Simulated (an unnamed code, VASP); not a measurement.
**LaZn: VASP beside the unnamed code**

File INCAR:

```
SYSTEM = LaZn
ALGO = Normal ; EDIFF = 1E-8
ENCUT = 520 ; GGA = CA
ISIF = 2 ; ISMEAR = -1
LASPH = .TRUE. ; LCHARG = .FALSE.
LEFG = .TRUE. ; LREAL = .FALSE.
LWAVE = .FALSE. ; NBANDS = 18
NELM = 60 ; PREC = Accurate
SIGMA = 0.05
```

The input KPOINTS:

```
k-points
0
G
  9 9 9
  0 0 0
```

File POSCAR:

```
LaZn
1.0
    3.7500000000      0.0000000000      0.0000000000
    0.0000000000      3.7500000000      0.0000000000
    0.0000000000      0.0000000000      3.7125000000
La Zn
1 1
Direct
    0.5000000000      0.5000000000      0.5000000000
    0.0000000000      0.0000000000      0.0000000000
```

Input for the unnamed code:

```yaml
crystal:
  lattice:
    - [3.75, 0.0, 0.0]
    - [0.0, 3.75, 0.0]
    - [0.0, 0.0, 3.7125]
  atoms:
    - { symbol: La, position: [0.5, 0.5, 0.5] }
    - { symbol: Zn, position: [0.0, 0.0, 0.0] }
kpoints:
  mp_grid: { grid: [9, 9, 9] }
scf:
  occupations: { method: fermi_dirac, width: 0.05 }
hamiltonian:
  xc: lda
  pseudopotentials: { kind: all_electron, datasets: crystal }
output:
  forces: true
  stress: true
  eigenvalues: true
  efg: { contact_densities: true }
```

Change from the starting cell: zz strain of -1 %, crystal datasets.

Alike in both runs: task electric field gradients; functional LDA; k mesh 9 × 9 × 9; occupations fermi-dirac, width 0.05 eV; no spin polarisation.

|  | VASP | unnamed code |
| --- | --- | --- |
| version | VASP 6.6.1 | unnamed code |
| potentials or method | VASP PAW LDA potentials, release 64 (La, Zn), cutoff 520 eV | all-electron PAW with datasets made for the crystal, scalar-relativistic |

VASP gave:

```
pressure (GPa)                                                : -3.6
traceless stress, the component that is largest in VASP (GPa) : 0.18
size of Vzz on the site where it differs most (V/Å²)          : 6.1
```

Problem. Which values does the unnamed code return?

Solution. Pressure (GPa): -3.6; traceless stress, the component that is largest in VASP (GPa): 0.18; size of Vzz on the site where it differs most (V/Å²): 5.7.

LDA's correlation is that of Perdew and Zunger in VASP and of Perdew and Wang (1992) in the unnamed code. The unnamed code ran all-electron here, and VASP with PAW potentials.

Neither program's run includes spin-orbit coupling.

Time and hardware:

- unnamed code: 17 s of wall time on 1 thread of an Arm Neoverse V1, started by `dft run input.yaml --threads 1 --pin off --max-ram 3072MiB --backend cpu --events-out ev --progress --plain --runs-dir out`.

Each run was timed once on a host shared with other jobs, which can slow it. A time includes anything else that the run computed. The unnamed code was a development build.
